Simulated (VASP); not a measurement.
# SnO2 in VASP: single point with r2SCAN

Aim: the single point of SnO2 with r2SCAN.

Program: VASP 6.6.1. These are calculated values, not measurements. Logs are shortened: lines on timing, memory, paths and dates and some standing lists are left out, and cuts for length are marked.

## 1. The cell of the first run

The cell holds a slab with vacuum, 3 atoms: a = 3.189 Å, b = 3.189 Å, c = 28.534 Å, α = 90.00°, β = 90.00°, γ = 120.00°.

## 2. Single point, r2SCAN

File POSCAR:

```
SnO2
1.0
    3.1889330210      0.0000000000      0.0000000000
   -1.5944665105      2.7616970071      0.0000000000
    0.0000000000      0.0000000000     28.5336526072
Sn O
1 2
Direct
    0.0000000000      0.0000000000      0.3154170314
    0.3333333333      0.6666666667      0.3501534364
    0.6666666667      0.3333333333      0.2806806264
```

File INCAR.step1:

```
SYSTEM = SnO2
ALGO = Normal
DIPOL = 0.5 0.5 0.315
EDIFF = 1E-5
ENCUT = 1100
GGA = PE
GGA_COMPAT = .FALSE.
IDIPOL = 3
ISMEAR = 0
LASPH = .TRUE.
LCHARG = .FALSE.
LDIPOL = .TRUE.
LREAL = .FALSE.
LWAVE = .TRUE.
NBANDS = 20
NELM = 120
NELMDL = -8
PREC = Accurate
SIGMA = 0.01
```

File INCAR.step2:

```
SYSTEM = SnO2
ALGO = Normal
DIPOL = 0.5 0.5 0.315
EDIFF = 1E-6
ENCUT = 1100
GGA_COMPAT = .FALSE.
IDIPOL = 3
ISIF = 2
ISMEAR = 0
ISTART = 1
LASPH = .TRUE.
LCHARG = .TRUE.
LDIPOL = .TRUE.
LELF = .TRUE.
LMIXTAU = .TRUE.
LREAL = .FALSE.
LVACPOTAV = .TRUE.
LVHAR = .TRUE.
LWAVE = .FALSE.
METAGGA = R2SCAN
NBANDS = 20
NELM = 120
PREC = Accurate
SIGMA = 0.01
```

File KPOINTS:

```
k-points
0
G
  12 12 1
  0 0 0
```

Potentials or basis: VASP PAW PBE potentials, release 64 (Sn_d, O_h).

On the command line:

```
> cat potpaw_PBE.64/Sn_d/POTCAR potpaw_PBE.64/O_h/POTCAR > POTCAR
> cp INCAR.step1 INCAR
> mpirun -np 1 vasp_std > vasp.out
> cp INCAR.step2 INCAR
> mpirun -np 1 vasp_std > vasp.out
```

OUTCAR:

```text
SYSTEM = SnO2
   EDIFF = 1E-6
   ENCUT = 1100
   ISIF = 2
   ISMEAR = 0
   ISTART = 1
   LASPH = .TRUE.
   LREAL = .FALSE.
   METAGGA = R2SCAN
   NELM = 120
   PREC = Accurate

 ion  position               nearest neighbor table
   1  0.000  0.000  0.315-   2 2.09   3 2.09   2 2.09   3 2.09   2 2.09   3 2.09
   2  0.333  0.667  0.350-   1 2.09   1 2.09   1 2.09
   3  0.667  0.333  0.281-   1 2.09   1 2.09   1 2.09

  LATTYP: Found a hexagonal cell.
 ALAT       =     3.1889330210
 C/A-ratio  =     8.9477114820

  Lattice vectors:

 A1 = (   3.1889330210,   0.0000000000,   0.0000000000)
 A2 = (  -1.5944665105,   2.7616970071,   0.0000000000)
 A3 = (   0.0000000000,   0.0000000000,  28.5336526072)

Analysis of symmetry for initial positions (statically):
=====================================================================
 Subroutine PRICEL returns:
 Original cell was already a primitive cell.

 Routine SETGRP: Setting up the symmetry group for a
 hexagonal supercell.

 Subroutine GETGRP returns: Found 12 space group operations
 (whereof  6 operations were pure point group operations)
 out of a pool of 24 trial point group operations.

The static configuration has the point symmetry C_3v.
 The point group associated with its full space group is D_3d.

Analysis of symmetry for dynamics (positions and initial velocities):
=====================================================================
 Subroutine PRICEL returns:
 Original cell was already a primitive cell.

 Routine SETGRP: Setting up the symmetry group for a
 hexagonal supercell.

 Subroutine GETGRP returns: Found 12 space group operations
 (whereof  6 operations were pure point group operations)
 out of a pool of 24 trial point group operations.

The dynamic configuration has the point symmetry C_3v.
 The point group associated with its full space group is D_3d.

 Subroutine INISYM returns: Found 12 space group operations
 (whereof  6 operations are pure point group operations),
 and found     1 'primitive' translations

----------------------------------------------------------------------------------------

                                     Primitive cell

  volume of cell :     251.2921

  direct lattice vectors                    reciprocal lattice vectors
     3.188933021  0.000000000  0.000000000     0.313584510  0.181048101  0.000000000
    -1.594466510  2.761697007  0.000000000     0.000000000  0.362096203  0.000000000
     0.000000000  0.000000000 28.533652607     0.000000000  0.000000000  0.035046337

  length of vectors
     3.188933021  3.188933021 28.533652607     0.362096203  0.362096203  0.035046337

  position of ions in fractional coordinates (direct lattice)
     0.000000000  0.000000000  0.315417031
     0.333333333  0.666666667  0.350153436
     0.666666667  0.333333333  0.280680626

  ion indices of the primitive-cell ions
   primitive index   ion index
                 1           1
                 2           2
                 3           3

----------------------------------------------------------------------------------------

 KPOINTS: k-points

Automatic generation of k-mesh.
 Grid dimensions read from file:
 generate k-points for:   12   12    1

 Generating k-lattice:

  Cartesian coordinates                     Fractional coordinates (reciprocal lattice)
     0.026132043  0.015087342  0.000000000     0.083333333  0.000000000  0.000000000
     0.000000000  0.030174684  0.000000000     0.000000000  0.083333333  0.000000000
     0.000000000  0.000000000  0.035046337     0.000000000  0.000000000  1.000000000

  Length of vectors
     0.030174684  0.030174684  0.035046337

  Shift w.r.t. Gamma in fractional coordinates (k-lattice)
     0.000000000  0.000000000  0.000000000

 Subroutine IBZKPT returns following result:
 ===========================================

 Found     19 irreducible k-points:

 Following reciprocal coordinates:
            Coordinates               Weight
  0.000000  0.000000  0.000000      1.000000
  0.083333  0.000000  0.000000      6.000000
  0.166667 -0.000000  0.000000      6.000000
  0.250000  0.000000  0.000000      6.000000
  0.333333  0.000000  0.000000      6.000000
  0.416667  0.000000  0.000000      6.000000
[... 11 lines left out ...]
  0.333333  0.250000  0.000000     12.000000
  0.333333  0.333333  0.000000      2.000000
   k-points           NKPTS =     19   k-points in BZ     NKDIM =     19   number of bands    NBANDS=     20
   number of dos      NEDOS =    301   number of ions     NIONS =      3
   total plane-waves  NPLWV = 414720
   dimension x,y,z NGX =    36 NGY =   36 NGZ =  320
   dimension x,y,z NGXF=    72 NGYF=   72 NGZF=  640
   ions per type =               1   2
   NGX,Y,Z   is equivalent  to a cutoff of  18.77, 18.77, 18.64 a.u.
   NGXF,Y,Z  is equivalent  to a cutoff of  37.54, 37.54, 37.29 a.u.
 SYSTEM =  SnO2
   PREC   = accura    normal or accurate (medium, high low for compatibility)
   ISTART =      1    job   : 0-new  1-cont  2-samecut
   ICHARG =      0    charge: 1-file 2-atom 10-const
   ISPIN  =      1    spin polarized calculation?
   LNONCOLLINEAR =      F non collinear calculations
   LSORBIT =      F    spin-orbit coupling
   LASPH  =      T    aspherical Exc in radial PAW
   ENCUT  = 1100.0 eV  80.85 Ry    8.99 a.u.   8.62  8.62 77.16*2*pi/ulx,y,z
   NELM   =    120;   NELMIN=  2; NELMDL=  0     # of ELM steps
   EDIFF  = 0.1E-05   stopping-criterion for ELM
   LREAL  =      F    real-space projection
   EDIFFG = 0.1E-04   stopping-criterion for IOM
   NSW    =      0    number of steps for IOM
   IBRION =     -1    ionic relax: 0-MD 1-quasi-New 2-CG
   NFREE  =      0    steps in history (QN), initial steepest desc. (CG)
   ISIF   =      2    stress and relaxation
   ISYM   =      2    0-nonsym 1-usesym 2-fastsym
   POTIM  = 0.5000    time-step for ionic-motion
   TEBEG  =    0.0;   TEEND  =   0.0 temperature during run
   PSTRESS=    0.0 pullay stress
   NELECT =      26.0000    total number of electrons
   NUPDOWN=      -1.0000    fix difference up-down
   EMIN   =  10.00;   EMAX   =-10.00  energy-range for DOS
   EFERMI =   0.00;   METHOD = LEGACY
   ISMEAR =     0;   SIGMA  =   0.01  broadening in eV -4-tet -1-fermi 0-gaus
   EFERMI_NEDOS =   21; number of points for ismear=-14 and -15
   IALGO  =     38    algorithm
   IMIX   =      4    mixing-type and parameters
     AMIX     =   0.40;   BMIX     =  1.00
     AMIX_MAG =   1.60;   BMIX_MAG =  1.00
  volume/ion in A,a.u.               =      83.76       565.27
  Fermi-wavevector in a.u.,A,eV,Ry     =   0.768552  1.452352  8.036574  0.590672
  Thomas-Fermi vector in A             =   1.869349
   LORBIT       =      0    0 simple, 1 ext, 2 COOP (PROOUT), +10 PAW based schemes
   METAGGA = R2SCAN    functional components
   LHFCALC =     F    Hartree Fock is set to
   AEXX    =    0.0000 exact exchange contribution
   IVDW    =     0    specifies the selected vdW correction
   LEPSILON=     F    determine dielectric tensor
   LRPA    =     F    only Hartree local field effects (RPA)
 non-spin polarized calculation
 Gauss-broadening in eV      SIGMA  =   0.01
  energy-cutoff  :     1100.00
  volume of cell :      251.29
 maximum number of plane-waves:     20883
 NGX is ok and might be reduce to    36
   NGX = 17   NGY = 17   NGZ =155

 dipolmoment           0.000000      0.000000      0.000000 electrons x Angstroem

 number of electron      26.0000001 magnetization

 dipolmoment           0.000000      0.000000     -0.000000 electrons x Angstroem

 Free energy of the ion-electron system (eV)
  ---------------------------------------------------
  ext. energy  EPLUGINS =         0.00000000
  ---------------------------------------------------
  free energy    TOTEN  =       -41.62705397 eV

  energy without entropy =      -41.62705397  energy(sigma->0) =      -41.62705397

 E-fermi :  -6.5739     XC(G=0):  -1.9699

 val. band max:       -6.6794692605   @ k =   0.2500   0.2500   0.0000
 cond. band min:      -3.2181136178   @ k =   0.0000   0.0000   0.0000
 fundamental gap:      3.4613556427
 Fermi energy:        -6.5739358134

 k-point     1 :       0.0000    0.0000    0.0000
  band No.  band energies     occupation
      1     -27.1409      2.00000
      2     -26.7798      2.00000
      3     -26.7798      2.00000
      4     -26.5192      2.00000
      5     -26.5192      2.00000
      6     -25.4085      2.00000
[... 12 lines left out ...]
     19       2.6677      0.00000
     20       3.1361      0.00000

 k-point     2 :       0.0833    0.0000    0.0000
  band No.  band energies     occupation
      1     -27.0995      2.00000
      2     -26.8674      2.00000
      3     -26.7640      2.00000
      4     -26.5365      2.00000
      5     -26.5190      2.00000
      6     -25.3744      2.00000
[... 12 lines left out ...]
     19       2.8079      0.00000
     20       3.2498      0.00000

 k-point     3 :       0.1667   -0.0000    0.0000
  band No.  band energies     occupation
      1     -27.1474      2.00000
      2     -26.9324      2.00000
      3     -26.7250      2.00000
      4     -26.5641      2.00000
      5     -26.5136      2.00000
      6     -25.2622      2.00000
[... 12 lines left out ...]
     19       3.2292      0.00000
     20       3.5585      0.00000

 k-point     4 :       0.2500    0.0000    0.0000
  band No.  band energies     occupation
      1     -27.4135      2.00000
      2     -26.7931      2.00000
      3     -26.6865      2.00000
      4     -26.5841      2.00000
      5     -26.4902      2.00000
      6     -25.0624      2.00000
[... 314 lines left out ...]
 k-point    18 :       0.3333    0.2500    0.0000
  band No.  band energies     occupation
      1     -27.5907      2.00000
      2     -27.2004      2.00000
      3     -26.5936      2.00000
      4     -26.5288      2.00000
      5     -26.4795      2.00000
      6     -23.5416      2.00000
[... 12 lines left out ...]
     19       6.7347      0.00000
     20       7.1860      0.00000

 k-point    19 :       0.3333    0.3333    0.0000
  band No.  band energies     occupation
      1     -27.4200      2.00000
      2     -27.4200      2.00000
      3     -26.5427      2.00000
      4     -26.5427      2.00000
      5     -26.5164      2.00000
      6     -23.0375      2.00000
[... 12 lines left out ...]
     19       7.1647      0.00000
     20       7.1648      0.00000

------------------------ aborting loop because EDIFF is reached ----------------------------------------

  FORCE on cell =-STRESS in cart. coord.  units (eV):
  Direction    XX          YY          ZZ          XY          YZ          ZX
  --------------------------------------------------------------------------------------
  -------------------------------------------------------------------------------------
  Total        0.2987165      0.2987165      0.1729044     -0.0000000     -0.0000000     -0.0000000
  in kB        1.9045438      1.9045438      1.1023965     -0.0000000     -0.0000000     -0.0000000
  external PRESSURE =       1.6371614 kB  Pullay stress =       0.0000000 kB

 VOLUME and BASIS-vectors are now :
 -----------------------------------------------------------------------------
  energy-cutoff  :     1100.00
  volume of cell :      251.29
      direct lattice vectors                 reciprocal lattice vectors
     3.188933021  0.000000000  0.000000000     0.313584510  0.181048101  0.000000000
    -1.594466510  2.761697007  0.000000000     0.000000000  0.362096203  0.000000000
     0.000000000  0.000000000 28.533652607     0.000000000  0.000000000  0.035046337

 POSITION                                       TOTAL-FORCE (eV/Angst)
 -----------------------------------------------------------------------------------
      0.00000      0.00000      9.00000        -0.000000     -0.000000      0.000000
     -0.00000      1.84113      9.99116        -0.000000     -0.000000      0.097085
      1.59447      0.92057      8.00884         0.000000      0.000000     -0.097085
 -----------------------------------------------------------------------------------
    total drift:                               -0.000000     -0.000001      0.000110

  FREE ENERGIE OF THE ION-ELECTRON SYSTEM (eV)
  ---------------------------------------------------
  free  energy   TOTEN  =       -41.6270539721 eV

  energy  without entropy=      -41.6270539721  energy(sigma->0) =      -41.62705397

 vacuum level on the upper side and lower side of the slab         2.034         2.034
```

Wall time 47 min (1 thread of Intel Xeon Platinum 8488C (Sapphire Rapids), shared host); peak memory 1.1 GiB.

Results:

* Free energy: -41.6271 eV
* Largest force: 0.097 eV/Å
* Band gap on the k mesh: 3.46 eV (least direct gap 4.10 eV)

Forces on the atoms (eV/Å):
```
Sn   0.000  0.000  0.000
O    0.000  0.000  0.097
O    0.000  0.000 -0.097
```

Levels at points of the mesh, in eV from the valence-band top:
| k point | band 11 | band 12 | band 13 | band 14 | band 15 | band 16 |
| --- | --- | --- | --- | --- | --- | --- |
| (0.00, 0.00, 0.00) | -0.72 | -0.72 | -0.64 | 3.46 | 6.71 | 8.72 |
| (0.50, 0.00, 0.00) | -1.20 | -0.33 | -0.14 | 6.52 | 8.50 | 11.61 |

Caveat: the PAW data sets were made with another functional, which shifts forces and pressure a little; spin-orbit coupling is left out, which moves the levels of the heavy elements.
